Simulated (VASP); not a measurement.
Input of a VASP 6.6.1 run:

File INCAR:

```
SYSTEM = Mg3TiN3
  PREC = Accurate
  ENCUT = 600
  EDIFF = 1E-6
  ISMEAR = 0
  SIGMA = 0.1
  LREAL = .FALSE.
  LASPH = .TRUE.
  NELM = 120
  ALGO = Normal
  ISIF = 2
  LWAVE = .FALSE.
  LCHARG = .FALSE.
  GGA = PE
  NBANDS = 26
  GGA_COMPAT = .FALSE.
```

File KPOINTS:

```
regular mesh
0
G
  6 6 6
  0 0 0
```

File POSCAR:

```
Mg3TiN3
1.0
    3.0862830755      1.7818663644      2.5305575971
   -3.0862830755      1.7818663644      2.5305575971
    0.0000000000     -3.5637327288      2.5305575971
Mg Ti N
3 1 3
Direct
    0.5019457208      0.9963878018      0.5019457208
    0.9963878018      0.5019457208      0.5019457208
    0.5019457208      0.5019457208      0.9963878018
    0.0271005338      0.0271005338      0.0271005338
    0.9960410337      0.4806129663      0.9960410337
    0.4806129663      0.9960410337      0.9960410337
    0.9960410337      0.9960410337      0.4806129663
```

Potentials or basis: VASP PAW PBE potentials, release 64 (Mg, Ti_sv, N).

The run is started by

```console
$ cat potpaw_PBE.64/Mg/POTCAR potpaw_PBE.64/Ti_sv/POTCAR potpaw_PBE.64/N/POTCAR > POTCAR
$ mpirun -np 1 vasp_std > vasp.out
```

Task: What does it give for the band gap on the k mesh?

Result: Zero (an odd number of electrons rules out a gap without spin polarisation).

Task: Predict the pressure.

Result: -3.5 GPa.

Forces in eV/Å, atoms in the order of the input:
```
Mg  -0.001  0.001 -0.003
Mg   0.001  0.001 -0.003
Mg   0.000 -0.001 -0.003
Ti   0.000  0.000 -0.032
N   -0.020  0.011  0.014
N    0.020  0.011  0.014
N    0.000 -0.023  0.014
```

Caveat: the cell stands under tension; an odd number of electrons without spin polarisation forces a metal; a magnetic or distorted state may lie lower.

Time and hardware: the PBE single point behind this (7 atoms in its input) took 53 s on one MPI rank of AMD EPYC 9R45 (Zen 5). The host was shared with other jobs, which can slow a run.
